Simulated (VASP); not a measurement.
# SnO2 (Pa-3) in VASP: relaxation of cell and atoms with PBE

Aim: the relaxation of cell and atoms of SnO2 with PBE.

Program: VASP 6.6.1. These are calculated values, not measurements. Logs are shortened: lines on timing, memory, paths and dates and some standing lists are left out, and cuts for length are marked.

### Step 1. The cell of the first run

The structure is cubic, space group Pa-3 (No. 205). Conventional cell: a = 5.175 Å, b = 5.175 Å, c = 5.175 Å, α = 90.00°, β = 90.00°, γ = 90.00°. Within 2.8 Å of Sn (site symmetry -3) lie 6 O at 2.11 Å. Within 2.9 Å of O (site symmetry 3) lie 3 Sn at 2.11 Å and 7 O at 2.75 to 2.89 Å.

### Step 2. Relaxation of cell and atoms, PBE

The input, INCAR:

```
ALGO = Normal ; EDIFF = 1E-6
EDIFFG = -0.005 ; ENCUT = 600
GGA = PE ; IBRION = 2
ISIF = 3 ; ISMEAR = 0
KPAR = 4 ; LASPH = T
LCHARG = F ; LREAL = F
LWAVE = F ; NELM = 60
NSW = 100 ; PREC = Accurate
SIGMA = 0.02
```

The input, KPOINTS:

```
k-points
0
Gamma
  8 8 8
```

The input, POSCAR:

```
SnO2
1.0
    5.1752560000      0.0000000000      0.0000000000
    0.0000000000      5.1752560000      0.0000000000
    0.0000000000      0.0000000000      5.1752560000
Sn O
4 8
Direct
    0.0000000000      0.5000000000      0.5000000000
    0.5000000000      0.5000000000      0.0000000000
    0.5000000000      0.0000000000      0.5000000000
    0.0000000000      0.0000000000      0.0000000000
    0.3389020000      0.1610980000      0.8389020000
    0.1610980000      0.8389020000      0.3389020000
    0.8389020000      0.3389020000      0.1610980000
    0.6610980000      0.6610980000      0.6610980000
    0.3389020000      0.3389020000      0.3389020000
    0.1610980000      0.6610980000      0.8389020000
    0.8389020000      0.1610980000      0.6610980000
    0.6610980000      0.8389020000      0.1610980000
```

Potentials or basis: VASP PAW PBE potentials, release 64 (Sn_d, O).

Launch:

```bash
> cat potpaw_PBE.64/Sn_d/POTCAR potpaw_PBE.64/O/POTCAR > POTCAR
> mpirun -np 4 vasp_std > vasp.out
```

OUTCAR:

```text
EDIFF = 1E-6
   EDIFFG = -0.005
   ENCUT = 600
   GGA = PE
   IBRION = 2
   ISIF = 3
   ISMEAR = 0
   LASPH = T
   LREAL = F
   NELM = 60
   NSW = 100
   PREC = Accurate

 ion  position               nearest neighbor table
   1  0.000  0.500  0.500-   6 2.11   7 2.11   8 2.11   9 2.11  10 2.11  11 2.11   2 3.66   3 3.66
                             4 3.66   2 3.66   4 3.66   3 3.66   4 3.66   4 3.66   2 3.66   3 3.66
   2  0.500  0.500  0.000-   5 2.11   7 2.11   8 2.11   9 2.11  10 2.11  12 2.11   1 3.66   3 3.66
                             4 3.66   1 3.66   3 3.66   3 3.66   4 3.66   3 3.66   1 3.66   4 3.66
   3  0.500  0.000  0.500-   5 2.11   6 2.11   8 2.11   9 2.11  11 2.11  12 2.11   1 3.66   2 3.66
                             4 3.66   2 3.66   4 3.66   1 3.66   2 3.66   2 3.66   1 3.66   4 3.66
   4  0.000  0.000  0.000-   5 2.11   6 2.11   7 2.11  10 2.11  11 2.11  12 2.11   1 3.66   2 3.66
                             3 3.66   1 3.66   3 3.66   1 3.66   2 3.66   1 3.66   2 3.66   3 3.66
   5  0.339  0.161  0.839-   2 2.11   3 2.11   4 2.11
   6  0.161  0.839  0.339-   1 2.11   3 2.11   4 2.11
   7  0.839  0.339  0.161-   1 2.11   2 2.11   4 2.11
   8  0.661  0.661  0.661-   1 2.11   2 2.11   3 2.11
   9  0.339  0.339  0.339-   1 2.11   2 2.11   3 2.11
  10  0.161  0.661  0.839-   1 2.11   2 2.11   4 2.11
  11  0.839  0.161  0.661-   1 2.11   3 2.11   4 2.11
  12  0.661  0.839  0.161-   2 2.11   3 2.11   4 2.11

  LATTYP: Found a simple cubic cell.
 ALAT       =     5.1752560000

  Lattice vectors:

 A1 = (   5.1752560000,   0.0000000000,   0.0000000000)
 A2 = (   0.0000000000,   5.1752560000,   0.0000000000)
 A3 = (   0.0000000000,   0.0000000000,   5.1752560000)

Analysis of symmetry for initial positions (statically):
=====================================================================
 Subroutine PRICEL returns:
 Original cell was already a primitive cell.

 Routine SETGRP: Setting up the symmetry group for a
 simple cubic supercell.

 Subroutine GETGRP returns: Found 24 space group operations
 (whereof  6 operations were pure point group operations)
 out of a pool of 48 trial point group operations.

The static configuration has the point symmetry S_6 .
 The point group associated with its full space group is T_h .

Analysis of symmetry for dynamics (positions and initial velocities):
=====================================================================
 Subroutine PRICEL returns:
 Original cell was already a primitive cell.

 Routine SETGRP: Setting up the symmetry group for a
 simple cubic supercell.

 Subroutine GETGRP returns: Found 24 space group operations
 (whereof  6 operations were pure point group operations)
 out of a pool of 48 trial point group operations.

The dynamic configuration has the point symmetry S_6 .
 The point group associated with its full space group is T_h .

 Subroutine INISYM returns: Found 24 space group operations
 (whereof  6 operations are pure point group operations),
 and found     1 'primitive' translations

----------------------------------------------------------------------------------------

                                     Primitive cell

  volume of cell :     138.6103

  direct lattice vectors                    reciprocal lattice vectors
     5.175256000  0.000000000  0.000000000     0.193227156  0.000000000  0.000000000
     0.000000000  5.175256000  0.000000000     0.000000000  0.193227156  0.000000000
     0.000000000  0.000000000  5.175256000     0.000000000  0.000000000  0.193227156

  length of vectors
     5.175256000  5.175256000  5.175256000     0.193227156  0.193227156  0.193227156

  position of ions in fractional coordinates (direct lattice)
     0.000000000  0.500000000  0.500000000
     0.500000000  0.500000000  0.000000000
     0.500000000  0.000000000  0.500000000
     0.000000000  0.000000000  0.000000000
     0.338902000  0.161098000  0.838902000
     0.161098000  0.838902000  0.338902000
     0.838902000  0.338902000  0.161098000
     0.661098000  0.661098000  0.661098000
     0.338902000  0.338902000  0.338902000
     0.161098000  0.661098000  0.838902000
     0.838902000  0.161098000  0.661098000
     0.661098000  0.838902000  0.161098000

  ion indices of the primitive-cell ions
   primitive index   ion index
                 1           1
                 2           2
                 3           3
                 4           4
                 5           5
                 6           6
                 7           7
                 8           8
                 9           9
                10          10
                11          11
                12          12

----------------------------------------------------------------------------------------

 KPOINTS: k-points

Automatic generation of k-mesh.
 Grid dimensions read from file:
 generate k-points for:    8    8    8

 Generating k-lattice:

  Cartesian coordinates                     Fractional coordinates (reciprocal lattice)
     0.024153395  0.000000000  0.000000000     0.125000000  0.000000000  0.000000000
     0.000000000  0.024153395  0.000000000     0.000000000  0.125000000  0.000000000
     0.000000000  0.000000000  0.024153395     0.000000000  0.000000000  0.125000000

  Length of vectors
     0.024153395  0.024153395  0.024153395

  Shift w.r.t. Gamma in fractional coordinates (k-lattice)
     0.000000000  0.000000000  0.000000000

 Subroutine IBZKPT returns following result:
 ===========================================

 Found     45 irreducible k-points:

 Following reciprocal coordinates:
            Coordinates               Weight
  0.000000  0.000000  0.000000      1.000000
  0.125000  0.000000  0.000000      6.000000
  0.250000  0.000000  0.000000      6.000000
  0.375000  0.000000  0.000000      6.000000
  0.500000  0.000000  0.000000      3.000000
  0.125000  0.125000  0.000000     12.000000
[... 16 lines left out ...]
  0.250000  0.125000  0.125000     24.000000
  0.375000  0.125000  0.125000     24.000000
 [... further k-points ...]
   k-points           NKPTS =     45   k-points in BZ     NKDIM =     45   number of bands    NBANDS=     62
   number of dos      NEDOS =    301   number of ions     NIONS =     12
   total plane-waves  NPLWV =  74088
   dimension x,y,z NGX =    42 NGY =   42 NGZ =   42
   dimension x,y,z NGXF=    84 NGYF=   84 NGZF=   84
   ions per type =               4   8
   NGX,Y,Z   is equivalent  to a cutoff of  13.49, 13.49, 13.49 a.u.
   NGXF,Y,Z  is equivalent  to a cutoff of  26.98, 26.98, 26.98 a.u.
 SYSTEM =  unknown system
   PREC   = accura    normal or accurate (medium, high low for compatibility)
   ISTART =      0    job   : 0-new  1-cont  2-samecut
   ICHARG =      2    charge: 1-file 2-atom 10-const
   ISPIN  =      1    spin polarized calculation?
   LNONCOLLINEAR =      F non collinear calculations
   LSORBIT =      F    spin-orbit coupling
   LASPH  =      T    aspherical Exc in radial PAW
   ENCUT  =  600.0 eV  44.10 Ry    6.64 a.u.  10.34 10.34 10.34*2*pi/ulx,y,z
   NELM   =     60;   NELMIN=  2; NELMDL= -5     # of ELM steps
   EDIFF  = 0.1E-05   stopping-criterion for ELM
   LREAL  =      F    real-space projection
   EDIFFG = -.5E-02   stopping-criterion for IOM
   NSW    =    100    number of steps for IOM
   IBRION =      2    ionic relax: 0-MD 1-quasi-New 2-CG
   NFREE  =      1    steps in history (QN), initial steepest desc. (CG)
   ISIF   =      3    stress and relaxation
   ISYM   =      2    0-nonsym 1-usesym 2-fastsym
   POTIM  = 0.5000    time-step for ionic-motion
   TEBEG  =    0.0;   TEEND  =   0.0 temperature during run
   PSTRESS=    0.0 pullay stress
   NELECT =     104.0000    total number of electrons
   NUPDOWN=      -1.0000    fix difference up-down
   EMIN   =  10.00;   EMAX   =-10.00  energy-range for DOS
   EFERMI =   0.00;   METHOD = LEGACY
   ISMEAR =     0;   SIGMA  =   0.02  broadening in eV -4-tet -1-fermi 0-gaus
   EFERMI_NEDOS =   21; number of points for ismear=-14 and -15
   IALGO  =     38    algorithm
   IMIX   =      4    mixing-type and parameters
     AMIX     =   0.40;   BMIX     =  1.00
     AMIX_MAG =   1.60;   BMIX_MAG =  1.00
  volume/ion in A,a.u.               =      11.55        77.95
  Fermi-wavevector in a.u.,A,eV,Ry     =   1.487604  2.811165 30.109240  2.212967
  Thomas-Fermi vector in A             =   2.600744
   LORBIT       =      0    0 simple, 1 ext, 2 COOP (PROOUT), +10 PAW based schemes
   GGA     = PE    functional components
   LHFCALC =     F    Hartree Fock is set to
   AEXX    =    0.0000 exact exchange contribution
   IVDW    =     0    specifies the selected vdW correction
   LEPSILON=     F    determine dielectric tensor
   LRPA    =     F    only Hartree local field effects (RPA)
 conjugate gradient relaxation of ions
 non-spin polarized calculation
 Gauss-broadening in eV      SIGMA  =   0.02
  energy-cutoff  :      600.00
  volume of cell :      138.61
 maximum number of plane-waves:      4680
 NGX is ok and might be reduce to    42

--------------------------------------- Ionic step        1  -------------------------------------------

 number of electron     103.9999999 magnetization

 Free energy of the ion-electron system (eV)
  ---------------------------------------------------
  ext. energy  EPLUGINS =         0.00000000
  ---------------------------------------------------
  free energy    TOTEN  =       -73.43575615 eV

  energy without entropy =      -73.43575615  energy(sigma->0) =      -73.43575615

------------------------ aborting loop because EDIFF is reached ----------------------------------------

  FORCE on cell =-STRESS in cart. coord.  units (eV):
  Direction    XX          YY          ZZ          XY          YZ          ZX
  --------------------------------------------------------------------------------------
  -------------------------------------------------------------------------------------
  Total       -0.1705322     -0.1705322     -0.1705322      0.0000000     -0.0000000      0.0000000
  in kB       -1.9711585     -1.9711585     -1.9711585      0.0000000     -0.0000000      0.0000000
  external PRESSURE =      -1.9711585 kB  Pullay stress =       0.0000000 kB
[... 169 lines left out ...]
  energy  without entropy=      -73.4358665346  energy(sigma->0) =      -73.43586653

--------------------------------------- Ionic step        5  -------------------------------------------

 number of electron     103.9999998 magnetization

 Free energy of the ion-electron system (eV)
  ---------------------------------------------------
  ext. energy  EPLUGINS =         0.00000000
  ---------------------------------------------------
  free energy    TOTEN  =       -73.43587555 eV

  energy without entropy =      -73.43587555  energy(sigma->0) =      -73.43587555

 E-fermi :   6.6897     XC(G=0): -11.6290

 val. band max:        6.5720834067   @ k =  -0.1250   0.3750   0.0000
 cond. band min:       7.1323414429   @ k =   0.0000   0.0000   0.0000
 fundamental gap:      0.5602580362
 Fermi energy:         6.6897382154

 k-point     1 :       0.0000    0.0000    0.0000
  band No.  band energies     occupation
      1     -14.2389      2.00000
      2     -14.2389      2.00000
      3     -14.2389      2.00000
      4     -13.5620      2.00000
      5     -13.5620      2.00000
      6     -13.5620      2.00000
[... 1549 lines left out ...]
     61      15.6211      0.00000
     62      15.9804      0.00000

 [... further k-points ...]

------------------------ aborting loop because EDIFF is reached ----------------------------------------

  FORCE on cell =-STRESS in cart. coord.  units (eV):
  Direction    XX          YY          ZZ          XY          YZ          ZX
  --------------------------------------------------------------------------------------
  -------------------------------------------------------------------------------------
  Total        0.0011744      0.0011744      0.0011744     -0.0000000     -0.0000000      0.0000000
  in kB        0.0135906      0.0135906      0.0135906     -0.0000000     -0.0000000      0.0000000
  external PRESSURE =       0.0135906 kB  Pullay stress =       0.0000000 kB
[... 27 lines left out ...]
  FREE ENERGIE OF THE ION-ELECTRON SYSTEM (eV)
  ---------------------------------------------------
  free  energy   TOTEN  =       -73.4358755495 eV

  energy  without entropy=      -73.4358755495  energy(sigma->0) =      -73.43587555

 reached required accuracy - stopping structural energy minimisation
```

It took 7.3 min on 4 MPI ranks of Oxide Virtual Turin-like, shared host; peak memory 0.48 GiB.

Results:

```
Free energy                           : -73.4359 eV
Relaxed volume                        : 11.54 Å³/atom
Relaxed cell                          : a = 5.173 Å, b = 5.173 Å, c = 5.173 Å, α = 90.00°, β = 90.00°, γ = 90.00°
Space group after relaxing (to 0.1 Å) : Pa-3 (No. 205)
Energy gained by relaxing             : 0.0 meV/atom
Ionic steps                           : 5
Pressure after relaxing               : 0.0 GPa
Largest force after relaxing          : 0.004 eV/Å
Band gap on the k mesh                : 0.56 eV (least direct gap 0.63 eV)
```

Forces in eV/Å, atoms in the order of the input:
```
Sn   0.000  0.000  0.000
Sn   0.000  0.000  0.000
Sn   0.000  0.000  0.000
Sn   0.000  0.000  0.000
O    0.003 -0.003  0.003
O   -0.003  0.003  0.003
O    0.003  0.003 -0.003
O   -0.003 -0.003 -0.003
O    0.003  0.003  0.003
O   -0.003 -0.003  0.003
O    0.003 -0.003 -0.003
O   -0.003  0.003 -0.003
```

The path:
```csv
step,energy change (eV),largest force (eV/Å),pressure (GPa),volume (Å³)
1,0.0000,0.0045,-0.20,138.61
2,0.0000,0.0058,0.18,138.33
3,-0.0001,0.0052,0.01,138.45
4,-0.0001,0.0053,0.00,138.45
5,-0.0001,0.0044,0.00,138.45
```

Final structure:
```cif
data_structure
_symmetry_space_group_name_H-M 'P 1'
_symmetry_Int_Tables_number 1
_cell_length_a 5.1733
_cell_length_b 5.1733
_cell_length_c 5.1733
_cell_angle_alpha 90.000
_cell_angle_beta 90.000
_cell_angle_gamma 90.000
_cell_volume 138.45
loop_
_atom_site_label
_atom_site_type_symbol
_atom_site_fract_x
_atom_site_fract_y
_atom_site_fract_z
_atom_site_occupancy
Sn1 Sn 0.00000 0.50000 0.50000 1
Sn2 Sn 0.50000 0.50000 0.00000 1
Sn3 Sn 0.50000 0.00000 0.50000 1
Sn4 Sn 0.00000 0.00000 0.00000 1
O1 O 0.33894 0.16106 0.83894 1
O2 O 0.16106 0.83894 0.33894 1
O3 O 0.83894 0.33894 0.16106 1
O4 O 0.66106 0.66106 0.66106 1
O5 O 0.33894 0.33894 0.33894 1
O6 O 0.16106 0.66106 0.83894 1
O7 O 0.83894 0.16106 0.66106 1
O8 O 0.66106 0.83894 0.16106 1
```

Levels at points of the mesh, in eV from the valence-band top:
```
           k point  band 48  band 49  band 50  band 51  band 52  band 53  band 54  band 55  band 56  band 57
(0.00, 0.00, 0.00)    -0.73    -0.30    -0.07    -0.07    -0.07     0.56     5.73     5.73     5.73     7.34
(0.50, 0.00, 0.00)    -0.73    -0.46    -0.46    -0.02    -0.02     3.63     3.63     4.85     4.85     7.71
(0.50, 0.50, 0.00)    -1.13    -0.31    -0.31    -0.31    -0.31     4.50     4.50     4.50     4.50     7.79
(0.50, 0.50, 0.50)    -1.20    -0.62    -0.62    -0.62    -0.62     4.98     4.98     4.98     4.98     7.26
```

Caveat: semilocal functionals underestimate gaps, and a narrow one can read as zero; spin-orbit coupling is left out, which moves the levels of the heavy elements. A k mesh can miss the band edges.
